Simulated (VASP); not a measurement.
Wanted: the native input for a VASP 6.6.1 run.

```yaml
Task: single point
Functional: r2SCAN
Potentials_or_basis: VASP PAW PBE potentials, release 64 (Zn, O)
Cutoff: 520 eV
k_mesh: 6 × 6 × 4
Occupations: gaussian, width 0.01 eV
Spin: no spin polarisation
Dipole_correction: no
Further_INCAR_settings: ALGO = Normal; EDIFF = 1e-06; NBANDS = 26
```

ZnO:

```
CELL_PARAMETERS angstrom
3.24931 0.00000 0.00000
-1.62465 2.81398 0.00000
0.00000 0.00000 5.20571
ATOMIC_POSITIONS crystal
Zn 0.33119 0.68030 0.49581
Zn 0.67146 0.34012 0.00585
O 0.65687 0.33523 0.38928
O 0.33020 0.64814 0.87659
```

One way to write it, as run:

POSCAR

```
ZnO
1.0
    3.2493100000      0.0000000000      0.0000000000
   -1.6246500000      2.8139800000      0.0000000000
    0.0000000000      0.0000000000      5.2057100000
Zn O
2 2
Direct
    0.3311889694      0.6803000000      0.4958100000
    0.6714600000      0.3401200000      0.0058500000
    0.6568700000      0.3352300000      0.3892800000
    0.3302000000      0.6481400000      0.8765900000
```

INCAR.step1

```
SYSTEM = ZnO
PREC = Accurate ; ENCUT = 520
ISMEAR = 0 ; SIGMA = 0.01
LREAL = .FALSE. ; LASPH = .TRUE.
NELM = 100 ; NBANDS = 26
GGA = PE ; ALGO = Normal
EDIFF = 1E-4 ; LWAVE = .TRUE.
LCHARG = .FALSE.
```

INCAR.step2

```
SYSTEM = ZnO
PREC = Accurate ; ENCUT = 520
EDIFF = 1E-6 ; ISMEAR = 0
SIGMA = 0.01 ; LREAL = .FALSE.
LASPH = .TRUE. ; NELM = 100
ALGO = Normal ; ISIF = 2
LWAVE = .FALSE. ; LCHARG = .FALSE.
METAGGA = R2SCAN ; LMIXTAU = .TRUE.
NBANDS = 26 ; ISTART = 1
```

KPOINTS

```
Automatic mesh
0
G
  6 6 4
  0 0 0
```

Potentials or basis: VASP PAW PBE potentials, release 64 (Zn, O).

Launch:

```sh
$ cat potpaw_PBE.64/Zn/POTCAR potpaw_PBE.64/O/POTCAR > POTCAR
$ cp INCAR.step1 INCAR
$ mpirun -np 1 vasp_std > vasp.out
$ cp INCAR.step2 INCAR
$ mpirun -np 1 vasp_std > vasp.out
```

It gave:

The pressure is 0.1 GPa and the largest force is 0.623 eV/Å. The band gap on the k mesh is 1.22 eV.

Caveat: the PAW data sets were made with another functional, which shifts forces and pressure a little.

Run time: 4.4 min on 1 thread of AMD EPYC 7R13 Processor (Zen 3), with other jobs on the host, peak memory 0.19 GiB.
